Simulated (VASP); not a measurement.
# VN2 (I4/mcm) in VASP: notebook, part 2 of 2

VASP 6.6.1. Earlier steps stand in the parts before.

### 4 Single point, PBE

File INCAR:

```
SYSTEM = VN2
PREC     = Accurate       ! precision mode
ENCUT    = 520            ! plane-wave cutoff, eV
EDIFF    = 1E-6           ! SCF threshold, eV
ISMEAR   = 0              ! smearing method
SIGMA    = 0.3            ! smearing width, eV
LREAL    = .FALSE.        ! projectors in reciprocal space
LASPH    = .TRUE.         ! aspherical terms in the spheres
NELM     = 60             ! most SCF steps
ALGO     = Normal         ! electronic algorithm
ISIF     = 2              ! what is computed and relaxed
LWAVE    = .FALSE.        ! write WAVECAR
LCHARG   = .TRUE.         ! write CHGCAR
GGA      = PE             ! functional
LELF     = .TRUE.         ! ELF
LVHAR    = .TRUE.       
NBANDS   = 32             ! bands
```

File KPOINTS:

```
regular mesh
0
G
  12 12 12
  0 0 0
```

File POSCAR:

```
VN2
1.0
   -2.1507500000      2.1507500000      2.4913500000
    2.1507500000     -2.1507500000      2.4913500000
    2.1507500000      2.1507500000     -2.4913500000
V N
2 4
Direct
    0.2500000000      0.2500000000      0.0000000000
    0.7500000000      0.7500000000      0.0000000000
    0.1151000000      0.6151000000      0.7302000000
    0.6151000000      0.8849000000      0.5000000000
    0.8849000000      0.3849000000      0.2698000000
    0.3849000000      0.1151000000      0.5000000000
```

Potentials or basis: VASP PAW PBE potentials, release 64 (V_sv, N).

Started as:

```bash
$ cat potpaw_PBE.64/V_sv/POTCAR potpaw_PBE.64/N/POTCAR > POTCAR
$ mpirun -np 1 vasp_std > vasp.out
```

OUTCAR:

```text
SYSTEM = VN2
   PREC = Accurate
   ENCUT = 520
   EDIFF = 1E-6
   ISMEAR = 0
   LREAL = .FALSE.
   LASPH = .TRUE.
   NELM = 60
   ISIF = 2
   GGA = PE

 ion  position               nearest neighbor table
   1  0.250  0.250  0.000-   5 2.13   3 2.13   4 2.13   6 2.13   6 2.13   3 2.13   4 2.13   5 2.13
                             2 2.49   2 2.49
   2  0.750  0.750  0.000-   5 2.13   3 2.13   4 2.13   6 2.13   4 2.13   6 2.13   3 2.13   5 2.13
                             1 2.49   1 2.49
   3  0.115  0.615  0.730-   5 1.40   1 2.13   1 2.13   2 2.13   2 2.13
   4  0.615  0.885  0.500-   6 1.40   2 2.13   1 2.13   2 2.13   1 2.13
   5  0.885  0.385  0.270-   3 1.40   2 2.13   1 2.13   2 2.13   1 2.13
   6  0.385  0.115  0.500-   4 1.40   1 2.13   2 2.13   1 2.13   2 2.13

  LATTYP: Found a body centered tetragonal cell.
 ALAT       =     4.3015000000
 C/A-ratio  =     1.1583633616

  Lattice vectors:

 A1 = (  -2.1507500000,   2.1507500000,   2.4913500000)
 A2 = (   2.1507500000,  -2.1507500000,   2.4913500000)
 A3 = (   2.1507500000,   2.1507500000,  -2.4913500000)

Analysis of symmetry for initial positions (statically):
=====================================================================
 Subroutine PRICEL returns:
 Original cell was already a primitive cell.

 Routine SETGRP: Setting up the symmetry group for a
 body centered tetragonal supercell.

 Subroutine GETGRP returns: Found 16 space group operations
 (whereof  8 operations were pure point group operations)
 out of a pool of 16 trial point group operations.

The static configuration has the point symmetry C_4h.
 The point group associated with its full space group is D_4h.

Analysis of symmetry for dynamics (positions and initial velocities):
=====================================================================
 Subroutine PRICEL returns:
 Original cell was already a primitive cell.

 Routine SETGRP: Setting up the symmetry group for a
 body centered tetragonal supercell.

 Subroutine GETGRP returns: Found 16 space group operations
 (whereof  8 operations were pure point group operations)
 out of a pool of 16 trial point group operations.

The dynamic configuration has the point symmetry C_4h.
 The point group associated with its full space group is D_4h.

 Subroutine INISYM returns: Found 16 space group operations
 (whereof  8 operations are pure point group operations),
 and found     1 'primitive' translations

----------------------------------------------------------------------------------------

                                     Primitive cell

  volume of cell :      46.0972

  direct lattice vectors                    reciprocal lattice vectors
    -2.150750000  2.150750000  2.491350000     0.000000000  0.232477043  0.200694403
     2.150750000 -2.150750000  2.491350000     0.232477043  0.000000000  0.200694403
     2.150750000  2.150750000 -2.491350000     0.232477043  0.232477043  0.000000000

  length of vectors
     3.931701406  3.931701406  3.931701406     0.307121830  0.307121830  0.328772187

  position of ions in fractional coordinates (direct lattice)
     0.250000000  0.250000000  0.000000000
     0.750000000  0.750000000  0.000000000
     0.115100000  0.615100000  0.730200000
     0.615100000  0.884900000  0.500000000
     0.884900000  0.384900000  0.269800000
     0.384900000  0.115100000  0.500000000

  ion indices of the primitive-cell ions
   primitive index   ion index
                 1           1
[... 31 lines left out ...]

 Following reciprocal coordinates:
            Coordinates               Weight
  0.000000  0.000000  0.000000      1.000000
  0.083333 -0.000000  0.000000      8.000000
  0.166667 -0.000000  0.000000      8.000000
  0.250000  0.000000  0.000000      8.000000
  0.333333 -0.000000  0.000000      8.000000
  0.416667  0.000000 -0.000000      8.000000
[... 16 lines left out ...]
  0.500000  0.166667  0.000000     16.000000
 -0.416667  0.166667  0.000000     16.000000
 [... further k-points ...]
   k-points           NKPTS =    163   k-points in BZ     NKDIM =    163   number of bands    NBANDS=     32
   number of dos      NEDOS =    301   number of ions     NIONS =      6
   total plane-waves  NPLWV =  27000
   dimension x,y,z NGX =    30 NGY =   30 NGZ =   30
   dimension x,y,z NGXF=    60 NGYF=   60 NGZF=   60
   ions per type =               2   4
   NGX,Y,Z   is equivalent  to a cutoff of  12.69, 12.69, 12.69 a.u.
   NGXF,Y,Z  is equivalent  to a cutoff of  25.37, 25.37, 25.37 a.u.
 SYSTEM =  VN2
   PREC   = accura    normal or accurate (medium, high low for compatibility)
   ISTART =      0    job   : 0-new  1-cont  2-samecut
   ICHARG =      2    charge: 1-file 2-atom 10-const
   ISPIN  =      1    spin polarized calculation?
   LNONCOLLINEAR =      F non collinear calculations
   LSORBIT =      F    spin-orbit coupling
   LASPH  =      T    aspherical Exc in radial PAW
   ENCUT  =  520.0 eV  38.22 Ry    6.18 a.u.   7.31  7.31  7.31*2*pi/ulx,y,z
   NELM   =     60;   NELMIN=  2; NELMDL= -5     # of ELM steps
   EDIFF  = 0.1E-05   stopping-criterion for ELM
   LREAL  =      F    real-space projection
   EDIFFG = 0.1E-04   stopping-criterion for IOM
   NSW    =      0    number of steps for IOM
   IBRION =     -1    ionic relax: 0-MD 1-quasi-New 2-CG
   NFREE  =      0    steps in history (QN), initial steepest desc. (CG)
   ISIF   =      2    stress and relaxation
   ISYM   =      2    0-nonsym 1-usesym 2-fastsym
   POTIM  = 0.5000    time-step for ionic-motion
   TEBEG  =    0.0;   TEEND  =   0.0 temperature during run
   PSTRESS=    0.0 pullay stress
   NELECT =      46.0000    total number of electrons
   NUPDOWN=      -1.0000    fix difference up-down
   EMIN   =  10.00;   EMAX   =-10.00  energy-range for DOS
   EFERMI =   0.00;   METHOD = LEGACY
   ISMEAR =     0;   SIGMA  =   0.30  broadening in eV -4-tet -1-fermi 0-gaus
   EFERMI_NEDOS =   21; number of points for ismear=-14 and -15
   IALGO  =     38    algorithm
   IMIX   =      4    mixing-type and parameters
     AMIX     =   0.40;   BMIX     =  1.00
     AMIX_MAG =   1.60;   BMIX_MAG =  1.00
  volume/ion in A,a.u.               =       7.68        51.85
  Fermi-wavevector in a.u.,A,eV,Ry     =   1.635947  3.091492 36.413581  2.676323
  Thomas-Fermi vector in A             =   2.727335
   LORBIT       =      0    0 simple, 1 ext, 2 COOP (PROOUT), +10 PAW based schemes
   GGA     = PE    functional components
   LHFCALC =     F    Hartree Fock is set to
   AEXX    =    0.0000 exact exchange contribution
   IVDW    =     0    specifies the selected vdW correction
   LEPSILON=     F    determine dielectric tensor
   LRPA    =     F    only Hartree local field effects (RPA)
 non-spin polarized calculation
 Gauss-broadening in eV      SIGMA  =   0.30
  energy-cutoff  :      520.00
  volume of cell :       46.10
 maximum number of plane-waves:      1268
 NGX is ok and might be reduce to    30
   NGX = 15   NGY = 15   NGZ = 15

 number of electron      46.0000009 magnetization

 Free energy of the ion-electron system (eV)
  ---------------------------------------------------
  ext. energy  EPLUGINS =         0.00000000
  ---------------------------------------------------
  free energy    TOTEN  =       -53.39527148 eV

  energy without entropy =      -53.28924092  energy(sigma->0) =      -53.34225620

 E-fermi :  11.4037     XC(G=0): -13.6652

 val. band max:       11.3876888788   @ k =  -0.4167  -0.4167   0.4167
 cond. band min:      11.4057506384   @ k =  -0.4167   0.4167   0.0000
 fundamental gap:      0.0180617596
 Fermi energy:        11.4037392739

 k-point     1 :       0.0000    0.0000    0.0000
  band No.  band energies     occupation
      1     -54.1635      2.00000
      2     -54.0020      2.00000
      3     -28.2621      2.00000
      4     -28.0095      2.00000
      5     -28.0095      2.00000
      6     -27.9996      2.00000
[... 829 lines left out ...]
     31      14.4413      0.00000
     32      15.1256      0.00000

 [... further k-points ...]
[... 5 lines left out ...]
  --------------------------------------------------------------------------------------
  -------------------------------------------------------------------------------------
  Total        0.0177367      0.0177367     -0.0068119      0.0000000      0.0000000     -0.0000000
  in kB        0.6164650      0.6164650     -0.2367565      0.0000000      0.0000000     -0.0000000
  external PRESSURE =       0.3320578 kB  Pullay stress =       0.0000000 kB

 VOLUME and BASIS-vectors are now :
 -----------------------------------------------------------------------------
  energy-cutoff  :      520.00
  volume of cell :       46.10
      direct lattice vectors                 reciprocal lattice vectors
    -2.150750000  2.150750000  2.491350000     0.000000000  0.232477043  0.200694403
     2.150750000 -2.150750000  2.491350000     0.232477043  0.000000000  0.200694403
     2.150750000  2.150750000 -2.491350000     0.232477043  0.232477043  0.000000000

 POSITION                                       TOTAL-FORCE (eV/Angst)
 -----------------------------------------------------------------------------------
      0.00000      0.00000      1.24568        -0.000000      0.000000     -0.000000
      0.00000      0.00000      3.73703        -0.000000      0.000000     -0.000000
      2.64585      0.49510      0.00000        -0.257034     -0.257034      0.000000
      1.65565      0.49510      2.49135         0.257034     -0.257034      0.000000
     -0.49510      1.65565      2.49135         0.257034      0.257034     -0.000000
      0.49510      1.65565      0.00000        -0.257034      0.257034     -0.000000
 -----------------------------------------------------------------------------------
    total drift:                                0.000000      0.000000     -0.000000

  FREE ENERGIE OF THE ION-ELECTRON SYSTEM (eV)
  ---------------------------------------------------
  free  energy   TOTEN  =       -53.3952714771 eV

  energy  without entropy=      -53.2892409243  energy(sigma->0) =      -53.34225620
```

Wall time 1.8 min (1 thread of Intel Xeon 6975P-C (Granite Rapids), shared host); peak memory 0.31 GiB.

Results:

| Quantity | Value |
| --- | --- |
| Free energy | -53.3953 eV |
| Pressure | 0.0 GPa |
| Largest force | 0.364 eV/Å |
| Band gap on the k mesh | zero (band 23 reaches 11.67 eV, above the bottom of band 24 at 11.28 eV) |

Forces in eV/Å, atoms in the order of the input:
```
V    0.000  0.000  0.000
V    0.000  0.000  0.000
N   -0.257 -0.257  0.000
N    0.257 -0.257  0.000
N    0.257  0.257  0.000
N   -0.257  0.257  0.000
```

Caveat: the run has no spin polarisation.

### 5 Single point, PBE

File INCAR:

```
SYSTEM = VN2
  PREC = Accurate
  ENCUT = 520
  EDIFF = 1E-6
  ISMEAR = 0
  SIGMA = 0.5
  LREAL = .False.
  LASPH = .True.
  NELM = 60
  ALGO = Normal
  ISIF = 2
  LWAVE = .False.
  LCHARG = .True.
  GGA = PE
  LELF = .True.
  LVHAR = .True.
  NBANDS = 32
```

File KPOINTS:

```
regular mesh
0
Gamma
  12 12 12
  0 0 0
```

POSCAR is that of step 4.

Started as:

```bash
$ cat potpaw_PBE.64/V_sv/POTCAR potpaw_PBE.64/N/POTCAR > POTCAR
$ mpirun -np 1 vasp_std > vasp.out
```

It took 1.8 min on 1 thread of Intel Xeon 6975P-C (Granite Rapids), shared host; peak memory 0.3 GiB.

Results (log left out):

```
Free energy            : -53.4881 eV
Pressure               : 0.6 GPa
Largest force          : 0.371 eV/Å
Band gap on the k mesh : zero (band 23 reaches 11.67 eV, above the bottom of band 24 at 11.28 eV)
```

Forces in eV/Å, atoms in the order of the input:
```
V    0.000  0.000  0.000
V    0.000  0.000  0.000
N   -0.262 -0.262  0.000
N    0.262 -0.262  0.000
N    0.262  0.262  0.000
N   -0.262  0.262  0.000
```

Stress tensor (GPa, compression positive):
```
-0.16  0.00  0.00
 0.00 -0.16  0.00
 0.00  0.00  2.08
```

Levels at points of the mesh, in eV from the Fermi level:
| k point | band 21 | band 22 | band 23 | band 24 | band 25 | band 26 |
| --- | --- | --- | --- | --- | --- | --- |
| (0.00, 0.00, 0.00) | -2.52 | -2.50 | -2.50 | 0.90 | 1.04 | 1.04 |
| (0.50, 0.00, 0.00) | -3.05 | -3.05 | 0.27 | 0.27 | 0.87 | 0.87 |
| (0.50, 0.50, 0.00) | -2.65 | -2.46 | -1.27 | 0.14 | 0.92 | 1.24 |
| (0.50, 0.50, 0.50) | -2.02 | -0.14 | -0.06 | 0.05 | 0.07 | 0.17 |

Caveat: the run has no spin polarisation. With open d or f shells a metallic result of PBE can be an artefact of self-interaction; +U or a hybrid may open a gap.

### 6 Overview

| k mesh | smearing | gap on the mesh (eV) | pressure (GPa) | largest force (eV/Å) |
| --- | --- | --- | --- | --- |
| 10 × 10 × 10, shifted | gaussian 0.1 eV | none | -0.3 | 0.37 |
| 12 × 12 × 12 | gaussian 0.2 eV | none | -0.2 | 0.37 |
| 12 × 12 × 12 | gaussian 0.3 eV | none | 0.0 | 0.36 |
| 12 × 12 × 12 | gaussian 0.5 eV | none | 0.6 | 0.37 |

Alike in all rows: task single point; level PBE; potentials or basis VASP PAW PBE potentials, release 64 (V_sv, N); no spin polarisation; cell as given; cutoff (eV) 520.

Every run on the cell as given and a fine mesh finds a metal.

Caveats: the run has no spin polarisation.

Total energies depend on the potentials used, so only differences within one code and one set of settings carry meaning.
